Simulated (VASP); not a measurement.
Runs of VASP 6.6.1 on Y. The structure is that of space group P6_3/mmc (No. 194), or close to it. The cells are those of the table. 

```tsv
cell	further INCAR settings	gap on the mesh (eV)	pressure (GPa)
a = 3.743, b = 3.743, c = 6.035 Å, angles 90.0, 90.0, 120.0°, 2 atoms	ALGO = Fast; EDIFF = 1e-06; NBANDS = 18	none	-3.7
a = 3.834, b = 3.834, c = 5.891 Å, angles 90.0, 90.0, 120.0°, 2 atoms	ALGO = Fast; EDIFF = 1e-07; NBANDS = 18	none	-4.4
a = 3.834, b = 3.834, c = 6.035 Å, angles 90.0, 90.0, 120.0°, 2 atoms	ALGO = Fast; EDIFF = 1e-06; NBANDS = 18	none	(a)
a = 3.834, b = 3.834, c = 5.747 Å, angles 90.0, 90.0, 120.0°, 2 atoms	ALGO = Fast; EDIFF = 1e-06; NBANDS = 18	none	-3.7
```

Alike in all rows: task single point; level PBE; potentials or basis VASP PAW PBE potentials, release 64 (Y_sv); no spin polarisation; k mesh 18 × 18 × 8; cutoff (eV) 520; smearing gaussian 0.15 eV.

Question: Estimate the missing entries.

Answer: (a) -5.0.

Caveats: the cell stands under tension.

A k mesh can miss the band edges, and the runs leave out spin-orbit coupling on Y.

A gap of «none» marks levels without a gap at the run's occupations.

Run times: 4 timed runs behind this (PBE single point; inputs of 2 atoms) took 2.5 to 4.2 min of wall time each, on one MPI rank of Intel Xeon 6975P-C (Granite Rapids). Launch command: `mpirun -np 1 vasp_std > vasp.out`. The hosts were shared, so the times are rough.
